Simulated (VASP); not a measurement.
# SnO (Cmc2_1) in VASP: notebook

The runs below take SnO through single point, with LDA.

All numbers are computed with VASP 6.6.1; they aren't measurements. Logs are shortened: lines on timing, memory, paths and dates and some standing lists are left out, and cuts for length are marked.

## Step 1: The cell of the first run

The typed cell holds 8 atoms: a = 3.363 Å, b = 3.363 Å, c = 11.804 Å, α = 90.00°, β = 90.00°, γ = 96.12°.

## Step 2: Single point, LDA

Contents of INCAR:

```
SYSTEM = SnO
ALGO = Normal
EDIFF = 1E-6
ENCUT = 600
GGA_COMPAT = .FALSE.
ISIF = 2
ISMEAR = 0
LASPH = .TRUE.
LCHARG = .FALSE.
LREAL = .FALSE.
LWAVE = .FALSE.
NBANDS = 50
NELM = 120
PREC = Accurate
SIGMA = 0.02
```

Contents of KPOINTS:

```
k-points
0
G
  6 6 2
  0 0 0
```

Contents of POSCAR:

```
SnO
1.0
    2.2476527260     -2.5017434174      0.0000000000
    2.2476527260      2.5017434174      0.0000000000
    0.0000000000      0.0000000000     11.8036766859
Sn O
4 4
Direct
    0.0619356071      0.9380643929     -0.0024066535
    0.9380643929      0.0619356071      0.4975933465
    0.4379582133      0.5620417867      0.2316362755
    0.5620417867      0.4379582133      0.7316362755
    0.4775880051      0.5224119949      0.0518984437
    0.5224119949      0.4775880051      0.5518984437
    1.0223130178     -0.0223130178      0.1773309343
   -0.0223130178      1.0223130178      0.6773309343
```

Potentials or basis: VASP PAW LDA potentials, release 64 (Sn_d, O).

On the command line:

```sh
cat potpaw_LDA.64/Sn_d/POTCAR potpaw_LDA.64/O/POTCAR > POTCAR
mpirun -np 1 vasp_std > vasp.out
```

OUTCAR:

```text
SYSTEM = SnO
   EDIFF = 1E-6
   ENCUT = 600
   ISIF = 2
   ISMEAR = 0
   LASPH = .TRUE.
   LREAL = .FALSE.
   NELM = 120
   PREC = Accurate

 ion  position               nearest neighbor table
   1  0.062  0.938  0.998-   7 2.13   5 2.18   5 2.38   5 2.38   3 3.34   3 3.62   3 3.62
   2  0.938  0.062  0.498-   8 2.13   6 2.18   6 2.38   6 2.38   4 3.34   4 3.62   4 3.62
   3  0.438  0.562  0.232-   5 2.13   7 2.18   7 2.38   7 2.38   1 3.34   1 3.62   1 3.62
   4  0.562  0.438  0.732-   6 2.13   8 2.18   8 2.38   8 2.38   2 3.34   2 3.62   2 3.62
   5  0.478  0.522  0.052-   3 2.13   1 2.18   1 2.38   1 2.38
   6  0.522  0.478  0.552-   4 2.13   2 2.18   2 2.38   2 2.38
   7  0.022  0.978  0.177-   1 2.13   3 2.18   3 2.38   3 2.38
   8  0.978  0.022  0.677-   2 2.13   4 2.18   4 2.38   4 2.38

  LATTYP: Found a base centered orthorhombic cell.
 ALAT       =     4.4953054520
 B/A-ratio  =     1.1130471307
 C/A-ratio  =     2.6257785621

  Lattice vectors:

 A1 = (   2.2476527260,  -2.5017434174,   0.0000000000)
 A2 = (   2.2476527260,   2.5017434174,   0.0000000000)
 A3 = (   0.0000000000,   0.0000000000,  11.8036766859)

Analysis of symmetry for initial positions (statically):
=====================================================================
 Subroutine PRICEL returns:
 Original cell was already a primitive cell.

 Routine SETGRP: Setting up the symmetry group for a
 base centered orthorhombic supercell.

 Subroutine GETGRP returns: Found  4 space group operations
 (whereof  2 operations were pure point group operations)
 out of a pool of  8 trial point group operations.

The static configuration has the point symmetry C_1h.
 The point group associated with its full space group is C_2v.

Analysis of symmetry for dynamics (positions and initial velocities):
=====================================================================
 Subroutine PRICEL returns:
 Original cell was already a primitive cell.

 Routine SETGRP: Setting up the symmetry group for a
 base centered orthorhombic supercell.

 Subroutine GETGRP returns: Found  4 space group operations
 (whereof  2 operations were pure point group operations)
 out of a pool of  8 trial point group operations.

The dynamic configuration has the point symmetry C_1h.
 The point group associated with its full space group is C_2v.

 Subroutine INISYM returns: Found  4 space group operations
 (whereof  2 operations are pure point group operations),
 and found     1 'primitive' translations

----------------------------------------------------------------------------------------

                                     Primitive cell

  volume of cell :     132.7453

  direct lattice vectors                    reciprocal lattice vectors
     2.247652726 -2.501743417  0.000000000     0.222454294 -0.199860624  0.000000000
     2.247652726  2.501743417  0.000000000     0.222454294  0.199860624  0.000000000
     0.000000000  0.000000000 11.803676686     0.000000000  0.000000000  0.084719366

  length of vectors
     3.363132900  3.363132900 11.803676686     0.299048795  0.299048795  0.084719366

  position of ions in fractional coordinates (direct lattice)
     0.061935607  0.938064393  0.997593346
     0.938064393  0.061935607  0.497593346
     0.437958213  0.562041787  0.231636276
     0.562041787  0.437958213  0.731636276
     0.477588005  0.522411995  0.051898444
     0.522411995  0.477588005  0.551898444
     0.022313018  0.977686982  0.177330934
     0.977686982  0.022313018  0.677330934

  ion indices of the primitive-cell ions
   primitive index   ion index
                 1           1
                 2           2
                 3           3
                 4           4
                 5           5
                 6           6
                 7           7
                 8           8

----------------------------------------------------------------------------------------

 KPOINTS: k-points

Automatic generation of k-mesh.
 Grid dimensions read from file:
 generate k-points for:    6    6    2

 Generating k-lattice:

  Cartesian coordinates                     Fractional coordinates (reciprocal lattice)
     0.037075716 -0.033310104  0.000000000     0.166666667  0.000000000  0.000000000
     0.037075716  0.033310104  0.000000000     0.000000000  0.166666667  0.000000000
     0.000000000  0.000000000  0.042359683     0.000000000  0.000000000  0.500000000

  Length of vectors
     0.049841466  0.049841466  0.042359683

  Shift w.r.t. Gamma in fractional coordinates (k-lattice)
     0.000000000  0.000000000  0.000000000

 Subroutine IBZKPT returns following result:
 ===========================================

 Found     26 irreducible k-points:

 Following reciprocal coordinates:
            Coordinates               Weight
  0.000000  0.000000  0.000000      1.000000
  0.166667  0.000000  0.000000      4.000000
  0.333333 -0.000000  0.000000      4.000000
  0.500000  0.000000  0.000000      2.000000
  0.166667  0.166667  0.000000      2.000000
  0.333333  0.166667  0.000000      4.000000
[... 16 lines left out ...]
  0.333333  0.333333  0.500000      2.000000
  0.500000  0.333333  0.500000      4.000000
 [... further k-points ...]
   k-points           NKPTS =     26   k-points in BZ     NKDIM =     26   number of bands    NBANDS=     50
   number of dos      NEDOS =    301   number of ions     NIONS =      8
   total plane-waves  NPLWV =  75264
   dimension x,y,z NGX =    28 NGY =   28 NGZ =   96
   dimension x,y,z NGXF=    56 NGYF=   56 NGZF=  192
   ions per type =               4   4
   NGX,Y,Z   is equivalent  to a cutoff of  13.84, 13.84, 13.52 a.u.
   NGXF,Y,Z  is equivalent  to a cutoff of  27.68, 27.68, 27.04 a.u.
 SYSTEM =  SnO
   PREC   = accura    normal or accurate (medium, high low for compatibility)
   ISTART =      0    job   : 0-new  1-cont  2-samecut
   ICHARG =      2    charge: 1-file 2-atom 10-const
   ISPIN  =      1    spin polarized calculation?
   LNONCOLLINEAR =      F non collinear calculations
   LSORBIT =      F    spin-orbit coupling
   LASPH  =      T    aspherical Exc in radial PAW
   ENCUT  =  600.0 eV  44.10 Ry    6.64 a.u.   6.72  6.72 23.57*2*pi/ulx,y,z
   NELM   =    120;   NELMIN=  2; NELMDL= -5     # of ELM steps
   EDIFF  = 0.1E-05   stopping-criterion for ELM
   LREAL  =      F    real-space projection
   EDIFFG = 0.1E-04   stopping-criterion for IOM
   NSW    =      0    number of steps for IOM
   IBRION =     -1    ionic relax: 0-MD 1-quasi-New 2-CG
   NFREE  =      0    steps in history (QN), initial steepest desc. (CG)
   ISIF   =      2    stress and relaxation
   ISYM   =      2    0-nonsym 1-usesym 2-fastsym
   POTIM  = 0.5000    time-step for ionic-motion
   TEBEG  =    0.0;   TEEND  =   0.0 temperature during run
   PSTRESS=    0.0 pullay stress
   NELECT =      80.0000    total number of electrons
   NUPDOWN=      -1.0000    fix difference up-down
   EMIN   =  10.00;   EMAX   =-10.00  energy-range for DOS
   EFERMI =   0.00;   METHOD = LEGACY
   ISMEAR =     0;   SIGMA  =   0.02  broadening in eV -4-tet -1-fermi 0-gaus
   EFERMI_NEDOS =   21; number of points for ismear=-14 and -15
   IALGO  =     38    algorithm
   IMIX   =      4    mixing-type and parameters
     AMIX     =   0.40;   BMIX     =  1.00
     AMIX_MAG =   1.60;   BMIX_MAG =  1.00
  volume/ion in A,a.u.               =      16.59       111.98
  Fermi-wavevector in a.u.,A,eV,Ry     =   1.382818  2.613147 26.016870  1.912186
  Thomas-Fermi vector in A             =   2.507474
   LORBIT       =      0    0 simple, 1 ext, 2 COOP (PROOUT), +10 PAW based schemes
   GGA     = CA    functional components
   LHFCALC =     F    Hartree Fock is set to
   AEXX    =    0.0000 exact exchange contribution
   IVDW    =     0    specifies the selected vdW correction
   LEPSILON=     F    determine dielectric tensor
   LRPA    =     F    only Hartree local field effects (RPA)
 non-spin polarized calculation
 Gauss-broadening in eV      SIGMA  =   0.02
  energy-cutoff  :      600.00
  volume of cell :      132.75
 maximum number of plane-waves:      4446
   NGX = 13   NGY = 13   NGZ = 47

 number of electron      79.9999986 magnetization

 Free energy of the ion-electron system (eV)
  ---------------------------------------------------
  ext. energy  EPLUGINS =         0.00000000
  ---------------------------------------------------
  free energy    TOTEN  =       -50.35324688 eV

  energy without entropy =      -50.35324688  energy(sigma->0) =      -50.35324688

 E-fermi :   6.8209     XC(G=0): -10.9972

 val. band max:        6.7229996697   @ k =   0.0000   0.0000   0.0000
 cond. band min:       7.9683604868   @ k =   0.3333  -0.0000   0.0000
 fundamental gap:      1.2453608171
 Fermi energy:         6.8209182533

 k-point     1 :       0.0000    0.0000    0.0000
  band No.  band energies     occupation
      1     -14.4220      2.00000
      2     -14.4119      2.00000
      3     -14.1909      2.00000
      4     -14.1906      2.00000
      5     -14.1855      2.00000
      6     -14.1845      2.00000
[... 42 lines left out ...]
     49      14.3046      0.00000
     50      14.7988      0.00000

 k-point     2 :       0.1667    0.0000    0.0000
  band No.  band energies     occupation
      1     -14.4157      2.00000
      2     -14.4092      2.00000
      3     -14.1764      2.00000
      4     -14.1728      2.00000
      5     -14.1591      2.00000
      6     -14.1533      2.00000
[... 42 lines left out ...]
     49      13.8648      0.00000
     50      14.2491      0.00000

 k-point     3 :       0.3333   -0.0000    0.0000
  band No.  band energies     occupation
      1     -14.4156      2.00000
      2     -14.4147      2.00000
      3     -14.2164      2.00000
      4     -14.2155      2.00000
      5     -14.1173      2.00000
      6     -14.1143      2.00000
[... 1102 lines left out ...]
     49      12.9638      0.00000
     50      12.9638      0.00000

 k-point    24 :       0.5000    0.3333    0.5000
  band No.  band energies     occupation
      1     -14.5143      2.00000
      2     -14.5143      2.00000
      3     -14.4568      2.00000
      4     -14.4568      2.00000
      5     -14.0514      2.00000
      6     -14.0514      2.00000
[... 42 lines left out ...]
     49      12.6607      0.00000
     50      12.6607      0.00000

 [... further k-points ...]

------------------------ aborting loop because EDIFF is reached ----------------------------------------

  FORCE on cell =-STRESS in cart. coord.  units (eV):
  Direction    XX          YY          ZZ          XY          YZ          ZX
  --------------------------------------------------------------------------------------
  -------------------------------------------------------------------------------------
  Total        0.2403713      0.3202512      0.5347255      0.0000000      0.0000000      0.0000000
  in kB        2.9011745      3.8652902      6.4538991      0.0000000      0.0000000      0.0000000
  external PRESSURE =       4.4067879 kB  Pullay stress =       0.0000000 kB

 VOLUME and BASIS-vectors are now :
 -----------------------------------------------------------------------------
  energy-cutoff  :      600.00
  volume of cell :      132.75
      direct lattice vectors                 reciprocal lattice vectors
     2.247652726 -2.501743417  0.000000000     0.222454294 -0.199860624  0.000000000
     2.247652726  2.501743417  0.000000000     0.222454294  0.199860624  0.000000000
     0.000000000  0.000000000 11.803676686     0.000000000  0.000000000  0.084719366

 POSITION                                       TOTAL-FORCE (eV/Angst)
 -----------------------------------------------------------------------------------
      2.24765      2.19185     11.77527         0.000000      0.040964     -0.129115
      2.24765     -2.19185      5.87343         0.000000     -0.040964     -0.129115
      2.24765      0.31043      2.73416         0.000000     -0.041180      0.129147
      2.24765     -0.31043      8.63600         0.000000      0.041180      0.129147
      2.24765      0.11214      0.61259         0.000000     -0.039894     -0.010681
      2.24765     -0.11214      6.51443         0.000000      0.039894     -0.010681
      2.24765      2.39010      2.09316         0.000000      0.040047      0.010649
      2.24765     -2.39010      7.99500         0.000000     -0.040047      0.010649
 -----------------------------------------------------------------------------------
    total drift:                                0.000000      0.000000     -0.000077

  FREE ENERGIE OF THE ION-ELECTRON SYSTEM (eV)
  ---------------------------------------------------
  free  energy   TOTEN  =       -50.3532468804 eV

  energy  without entropy=      -50.3532468804  energy(sigma->0) =      -50.35324688
```

Wall time 3.4 min (1 thread of Oxide Virtual Turin-like, shared host); peak memory 0.27 GiB.

What came out:

| Quantity | Value |
| --- | --- |
| Free energy | -50.3532 eV |
| Pressure | 0.4 GPa |
| Largest force | 0.136 eV/Å |
| Band gap on the k mesh | 1.25 eV (least direct gap 1.65 eV) |

Forces in eV/Å, atoms in the order of the input:
```
Sn   0.000  0.041 -0.129
Sn   0.000 -0.041 -0.129
Sn   0.000 -0.041  0.129
Sn   0.000  0.041  0.129
O    0.000 -0.040 -0.011
O    0.000  0.040 -0.011
O    0.000  0.040  0.011
O    0.000 -0.040  0.011
```

Levels at points of the mesh, in eV from the valence-band top:
| k point | band 36 | band 37 | band 38 | band 39 | band 40 | band 41 | band 42 | band 43 | band 44 | band 45 |
| --- | --- | --- | --- | --- | --- | --- | --- | --- | --- | --- |
| (0.00, 0.00, 0.00) | -2.76 | -2.73 | -2.69 | -1.80 | 0.00 | 2.85 | 2.91 | 5.01 | 5.73 | 5.77 |
| (0.50, 0.00, 0.00) | -2.84 | -1.37 | -1.37 | -0.89 | -0.89 | 1.98 | 1.98 | 2.17 | 2.17 | 5.90 |
| (0.50, 0.50, 0.00) | -3.34 | -2.07 | -1.35 | -1.20 | -1.05 | 1.83 | 2.33 | 3.06 | 3.26 | 3.75 |
| (0.00, 0.00, 0.50) | -2.75 | -2.69 | -2.69 | -0.75 | -0.75 | 2.81 | 2.81 | 5.27 | 5.27 | 6.08 |
| (0.50, 0.00, 0.50) | -2.84 | -1.19 | -1.19 | -1.01 | -1.01 | 1.97 | 1.97 | 2.16 | 2.16 | 5.83 |
| (0.50, 0.50, 0.50) | -3.43 | -1.70 | -1.70 | -1.14 | -1.14 | 2.00 | 2.00 | 3.15 | 3.15 | 4.38 |

Caveat: spin-orbit coupling is left out, which moves the levels of the heavy elements.

## Step 3: Single point, LDA

This run uses another cell than the first one, of 16.76 Å³/atom.

Contents of INCAR:

```
PREC     = Accurate       # precision mode
ENCUT    = 600            # plane-wave cutoff, eV
EDIFF    = 1E-6           # SCF threshold, eV
ISMEAR   = 0              # smearing method
SIGMA    = 0.1            # smearing width, eV
LREAL    = False          # projectors in reciprocal space
LASPH    = True           # aspherical terms in the spheres
NELM     = 120            # most SCF steps
ALGO     = Normal         # electronic algorithm
ISIF     = 2              # what is computed and relaxed
LWAVE    = False          # write WAVECAR
LCHARG   = False          # write CHGCAR
GGA      = CA             # functional
NBANDS   = 50             # bands
GGA_COMPAT= False
```

Contents of KPOINTS:

```
Automatic mesh
0
Gamma
  6 6 2
```

Contents of POSCAR:

```
SnO
1.0
    2.2366715585     -2.5288051056      0.0000000000
    2.2366715585      2.5288051056      0.0000000000
    0.0000000000      0.0000000000     11.8550206625
Sn O
4 4
Direct
    0.0637461401      0.9362538599     -0.0021301655
    0.9362538599      0.0637461401      0.4978698345
    0.4312727972      0.5687272028      0.2314080005
    0.5687272028      0.4312727972      0.7314080005
    0.4724285341      0.5275714659      0.0520244906
    0.5275714659      0.4724285341      0.5520244906
    1.0221275241     -0.0221275241      0.1771566744
   -0.0221275241      1.0221275241      0.6771566744
```

Potentials or basis: VASP PAW LDA potentials, release 64 (Sn_d, O).

On the command line:

```sh
cat potpaw_LDA.64/Sn_d/POTCAR potpaw_LDA.64/O/POTCAR > POTCAR
mpirun -np 1 vasp_std > vasp.out
```

Run time: 3.8 min. Hardware: 1 thread of Oxide Virtual Turin-like, shared host; peak memory 0.27 GiB.

The run converged. Its results:

| Property | Result |
| --- | --- |
| Free energy | -50.3500 eV |
| Pressure | 0.2 GPa |
| Largest force | 0.151 eV/Å |
| Band gap on the k mesh | 1.28 eV (least direct gap 1.68 eV) |

Forces on the atoms (eV/Å):
```
Sn   0.000  0.084 -0.126
Sn   0.000 -0.084 -0.126
Sn   0.000 -0.076  0.119
Sn   0.000  0.076  0.119
O    0.000 -0.061  0.020
O    0.000  0.061  0.020
O    0.000  0.051 -0.012
O    0.000 -0.051 -0.012
```

Stress tensor (GPa, compression positive):
```
0.14 0.00 0.00
0.00 0.29 0.00
0.00 0.00 0.26
```

Levels at points of the mesh, in eV from the valence-band top:
| k point | band 37 | band 38 | band 39 | band 40 | band 41 | band 42 | band 43 | band 44 |
| --- | --- | --- | --- | --- | --- | --- | --- | --- |
| (0.00, 0.00, 0.00) | -2.72 | -2.68 | -1.78 | 0.00 | 2.84 | 2.89 | 4.90 | 5.60 |
| (0.50, 0.00, 0.00) | -1.35 | -1.33 | -0.87 | -0.86 | 1.96 | 1.97 | 2.19 | 2.20 |
| (0.50, 0.50, 0.00) | -2.03 | -1.27 | -1.19 | -1.05 | 1.76 | 2.31 | 3.16 | 3.37 |
| (0.00, 0.00, 0.50) | -2.68 | -2.68 | -0.74 | -0.74 | 2.80 | 2.80 | 5.15 | 5.15 |
| (0.50, 0.00, 0.50) | -1.18 | -1.18 | -0.96 | -0.96 | 1.97 | 1.97 | 2.19 | 2.19 |
| (0.50, 0.50, 0.50) | -1.68 | -1.68 | -1.10 | -1.10 | 1.95 | 1.95 | 3.25 | 3.25 |

Caveat: spin-orbit coupling is left out, which moves the levels of the heavy elements.
